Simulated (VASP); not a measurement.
Set up this calculation in VASP 6.6.1, as the native input.

```
Task                   : single point
Functional             : PBE
Potentials or basis    : VASP PAW PBE potentials, release 64 (Hf_pv, Si, O)
Cutoff                 : 520 eV
k mesh                 : 1 × 1 × 1
Occupations            : fermi-dirac, width 0.01 eV
Spin                   : no spin polarisation
Dipole correction      : no
Further INCAR settings : ALGO = Normal; EDIFF = 1e-06; NBANDS = 90
```

The structure of Hf4Si4O15 (a cell with a defect) lies in POSCAR:

```
Hf4Si4O15
1.0
    6.6465279200      0.0000000000      0.0000000000
    0.0000000000      6.6465279200      0.0000000000
    0.0000000000      0.0000000000      6.0147349600
Hf Si O
4 4 15
Direct
    0.0140411657      0.0013567986      0.0013588296
    0.4974173042      0.5013527424      0.5252279645
    0.0102691211      0.5013622210      0.2213106660
    0.5098702722      0.0013470191      0.7516397697
   -0.1139051862      0.5013513883      0.7705955509
    0.5103783571      0.0013664277      0.2539606500
    0.0115379038      0.0013321241      0.4948031825
    0.5028845196      0.5013438656      0.0111476234
    0.0166920235      0.8164628307      0.3161349607
    0.4801588195      0.3162046448      0.8295685567
    0.6955336765      0.0013765082      0.0768529292
    0.3240880089      0.0013274600      0.0778110762
    1.0092052694      0.5010924561      0.5478467500
    0.0167689057      0.1860742955      0.3159916460
    0.4802388613      0.6865170891      0.8296009771
    0.3168774773      0.5013853910      0.1882756277
    0.8163044021      0.0013862877      0.6616745420
   -0.0215641914      0.6917908200      0.9224901907
    0.5065634329      0.1917017449      0.4289854860
   -0.0214314905      0.3109438529      0.9225463860
    0.5066102242      0.8110141212      0.4289763418
    0.1968197555      0.0012905987      0.6748807765
    0.6871684066      0.5013003842      0.1953876618
```

One way to write it, as run:

INCAR

```
SYSTEM = Hf4Si4O15
ALGO = Normal ; EDIFF = 1E-6
ENCUT = 520 ; GGA = PE
GGA_COMPAT = .False. ; ISIF = 2
ISMEAR = -1 ; LASPH = .True.
LCHARG = .False. ; LREAL = .False.
LWAVE = .False. ; NBANDS = 90
NELM = 120 ; PREC = Accurate
SIGMA = 0.01
```

KPOINTS

```
k-points
0
Gamma
  1 1 1
  0 0 0
```

Potentials or basis: VASP PAW PBE potentials, release 64 (Hf_pv, Si, O).

Run with:

```console
$ cat potpaw_PBE.64/Hf_pv/POTCAR potpaw_PBE.64/Si/POTCAR potpaw_PBE.64/O/POTCAR > POTCAR
$ mpirun -np 1 vasp_gam > vasp.out
```

It gave:

| Item | Value |
| --- | --- |
| Pressure | -0.1 GPa |
| Largest force | 2.129 eV/Å |

Caveat: the k points lie up to 1.04 Å⁻¹ apart, too coarse for converged energies, forces and pressures.

Wall time 51 s on 1 thread of Intel Xeon 8481C, with other jobs on the host, peak memory 0.32 GiB.
